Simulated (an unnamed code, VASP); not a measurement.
Two plane-wave programs on AlNi2

POSCAR

```
AlNi2
1.0
    3.9740030242      0.0000000000      0.0000000000
   -1.9870015121      3.4415875737      0.0000000000
    0.0000000000      0.0000000000      4.9042588200
Al Ni
2 4
Direct
    0.3333333333      0.6666666667      0.1898740600
    0.6666666667      0.3333333333      0.8101259400
    0.3333333333      0.6666666667      0.6851100400
    0.6666666667      0.3333333333      0.3148899600
    0.0000000000      0.0000000000      0.5000000000
    0.0000000000      0.0000000000      0.0000000000
```

INCAR.step1

```
SYSTEM = AlNi2
PREC = Accurate ; ENCUT = 520
ISMEAR = 0 ; SIGMA = 0.1
LREAL = .False. ; LASPH = .True.
NELM = 100 ; NBANDS = 32
GGA = PE ; ALGO = Normal
EDIFF = 1E-4 ; LWAVE = .True.
LCHARG = .False.
```

File INCAR.step2:

```
SYSTEM = AlNi2
PREC = Accurate ; ENCUT = 520
EDIFF = 1E-6 ; ISMEAR = 0
SIGMA = 0.1 ; LREAL = .False.
LASPH = .True. ; NELM = 100
ALGO = Normal ; ISIF = 2
LWAVE = .False. ; LCHARG = .False.
METAGGA = R2SCAN ; LMIXTAU = .True.
NBANDS = 32 ; ISTART = 1
```

The input KPOINTS:

```
regular mesh
0
Gamma
  1 1 1
  0 0 0
```

Input for the unnamed code:

```yaml
crystal:
  lattice:
    - [3.9740030242, 0.0, 0.0]
    - [-1.9870015121, 3.4415875737, 0.0]
    - [0.0, 0.0, 4.90425882]
  atoms:
    - { symbol: Al, position: [0.3333333333, 0.6666666667, 0.18987406] }
    - { symbol: Al, position: [0.6666666667, 0.3333333333, 0.81012594] }
    - { symbol: Ni, position: [0.3333333333, 0.6666666667, 0.68511004] }
    - { symbol: Ni, position: [0.6666666667, 0.3333333333, 0.31488996] }
    - { symbol: Ni, position: [0.0, 0.0, 0.5] }
    - { symbol: Ni, position: [0.0, 0.0, 0.0] }
basis:
  ecutwfc: 500
kpoints:
  mp_grid: { grid: [1, 1, 1] }
hamiltonian:
  xc: r2scan
scf:
  occupations: { method: gaussian, width: 0.1 }
output:
  forces: true
  stress: true
  eigenvalues: true
```

Alike in both runs: task single point; functional r2SCAN; k mesh 1 × 1 × 1; occupations gaussian, width 0.1 eV; no spin polarisation.

|  | VASP | unnamed code |
| --- | --- | --- |
| version | VASP 6.6.1 | unnamed code |
| potentials or method | VASP PAW PBE potentials, release 64 (Al, Ni) | scalar-relativistic, plane waves, PAW |
| plane-wave cutoff (eV) | 520 | 500 |
| valence electrons in the cell | 46 | 78 |

|  | VASP | unnamed code | unnamed code less VASP |
| --- | --- | --- | --- |
| gap on the k mesh at the Fermi level (eV) | 0.94 | 0.98 | +0.039 |
| least direct gap on the mesh (eV) | 0.94 | 0.98 | +0.039 |
| pressure (GPa) | 3.5 | 3.3 | -0.20 |
| traceless stress, the component that is largest in VASP (GPa) | 43.11 | 42.91 | -0.201 |
| rms of the force components (eV/Å) | 0.453 | 0.460 | +0.0064 |

VASP's potentials were made for PBE, not for r2SCAN. Atom by atom the forces differ by 0.011 eV/Å (rms over components). VASP's potentials hold 46 valence electrons a cell and the unnamed code's 78, so a difference there can come from the potentials and not from the codes.

The k mesh is coarse, so the values compare programs but aren't converged.

How long it took:

|  | unnamed code | VASP |
| --- | --- | --- |
| wall time | 2.5 s | not given |
| run on | 1 thread | 1 core |
| processor | Intel Xeon Platinum 8488C (Sapphire Rapids) | Intel Xeon 8259CL |
| launch command | `dft run input.yaml --threads 1 --pin off --max-ram 2560MiB --backend cpu --events-out ev --progress --plain --runs-dir out` | `mpirun -np 1 vasp_gam > vasp.out` |

Each run was timed once on a shared host, so it is rough. A time includes anything else that the run computed. The unnamed code was a development build. These times show the scale of the cost.
